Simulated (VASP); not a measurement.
Al3Cu:

```
Al Cu
1.0
     2.77841    0.00000    0.00000
     0.00000    2.77841    0.00000
     0.00000    0.00000    7.51340
Al Cu
3 1
Direct
  0.00000 0.00000 0.50000
  0.50000 0.50000 0.22612
  0.50000 0.50000 0.77388
  0.00000 0.00000 0.00000
```

| Quantity | Value |
| --- | --- |
| Program | VASP 6.6.1 |
| Task | relaxation of cell and atoms |
| Functional | PBEsol |
| Potentials or basis | VASP PAW PBE potentials, release 64 (Al, Cu) |
| Cutoff | 600 eV |
| k mesh | 16 × 16 × 6 |
| Occupations | gaussian, width 0.1 eV |
| Spin | no spin polarisation |

At the start: pressure 1.1 GPa; volume 14.50 Å³/atom.

Where does the relaxation end?

Over 16 steps the energy falls by 3.0 meV/atom and the volume is 14.71 Å³/atom (+1.5 %); space group P4/mmm (No. 123, to 0.1 Å) before and after.

Step by step:
```
step  energy change (eV)  largest force (eV/Å)  pressure (GPa)  volume (Å³)
   1              0.0000                0.2020            1.14        58.00
   2             -0.0065                0.1675           -0.24        58.87
   3             -0.0067                0.1561           -0.89        59.19
   4             -0.0068                0.1604           -0.60        59.07
   5             -0.0106                0.0866           -0.08        58.94
   6             -0.0117                0.0399            0.01        58.86
   7             -0.0111                0.0569            0.63        58.70
   8             -0.0119                0.0136            0.20        58.81
   9             -0.0119                0.0015           -0.29        58.99
  10             -0.0120                0.0092           -0.04        58.88
  11             -0.0120                0.0025           -0.09        58.87
  12             -0.0120                0.0031           -0.07        58.87
  13             -0.0120                0.0062            0.13        58.80
  14             -0.0120                0.0039            0.29        58.85
  15             -0.0120                0.0033           -0.06        58.86
  16             -0.0120                0.0036            0.05        58.86
```

Final structure:
```
CELL_PARAMETERS angstrom
2.78139 0.00000 0.00000
0.00000 2.78139 0.00000
0.00000 0.00000 7.60786
ATOMIC_POSITIONS crystal
Al 0.00000 0.00000 0.50000
Al 0.50000 0.50000 0.22103
Al 0.50000 0.50000 0.77897
Cu 0.00000 0.00000 0.00000
```

Caveat: the PAW data sets were made with another functional, which shifts forces and pressure a little.

The PBEsol cell relaxation behind this (4 atoms in its input) needed 12 min of wall time on one MPI rank of AMD EPYC 9R45 (Zen 5). Launch command: `mpirun -np 1 vasp_std > vasp.out`. The host was shared with other jobs.
